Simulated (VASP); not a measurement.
B3C2:

```xyz
5
Lattice="-2.1771 2.1771 2.9002 2.1771 -2.1771 2.9002 2.1771 2.1771 -2.9002" Properties=species:S:1:pos:R:3 pbc="T T T"
B     0.0000    0.0000    0.0000
B     0.0000    2.1771    1.4501
B     2.1771    0.0000    1.4501
C     0.0000    2.1771    0.0000
C     2.1771    0.0000    0.0000
```

The cell was generated, and may not be a known phase.

- Program: VASP 6.6.1
- Task: relaxation of cell and atoms
- Functional: PBE
- Potentials or basis: VASP PAW PBE potentials, release 64 (B, C)
- Cutoff: 600 eV
- k mesh: 5 × 5 × 5
- Occupations: gaussian, width 0.2 eV
- Spin: no spin polarisation

At the start: pressure -13.2 GPa; volume 11.00 Å³/atom.

Question: Where does the relaxation end?

Answer: Over 10 steps the energy falls by 85.4 meV/atom and the volume is 8.77 Å³/atom (-20.2 %); space group I4/mmm (No. 139, to 0.1 Å) before and after.

The path:
```tsv
step	energy change (eV)	largest force (eV/Å)	pressure (GPa)	volume (Å³)
1	0.0000	0.0000	-13.23	54.99
2	0.3650	0.0000	20.12	48.03
3	-0.1395	0.0000	-3.91	52.51
4	-0.1399	0.0000	-3.40	52.39
5	-0.2679	0.0000	-2.61	49.59
6	-0.4222	0.0000	2.09	42.95
7	-0.4249	0.0000	0.44	44.18
8	-0.4263	0.0000	0.99	43.73
9	-0.4183	0.0000	-3.28	44.32
10	-0.4272	0.0000	-0.05	43.87
```

Final structure:
```yaml
crystal:
  lattice:
    - [-1.96361, 1.96361, 2.84449]
    - [1.96361, -1.96361, 2.84449]
    - [1.96361, 1.96361, -2.84449]
  atoms:
    - { symbol: B, position: [0.00000, 0.00000, 0.00000] }
    - { symbol: B, position: [0.75000, 0.25000, 0.50000] }
    - { symbol: B, position: [0.25000, 0.75000, 0.50000] }
    - { symbol: C, position: [0.50000, 0.00000, 0.50000] }
    - { symbol: C, position: [0.00000, 0.50000, 0.50000] }
```

Caveat: the k points lie up to 0.39 Å⁻¹ apart in the final cell, too coarse for converged energies and pressures of a metal; the volume moved by over 15 % at a fixed basis, so the end points are rough; an odd number of electrons without spin polarisation forces a metal; a magnetic or distorted state may lie lower.

Timing: the PBE cell relaxation behind this (5 atoms in its input) took 3.4 min on one MPI rank of Intel Xeon 8481C. Command: `mpirun -np 1 vasp_std > vasp.out`. The host was shared, so the time is rough.
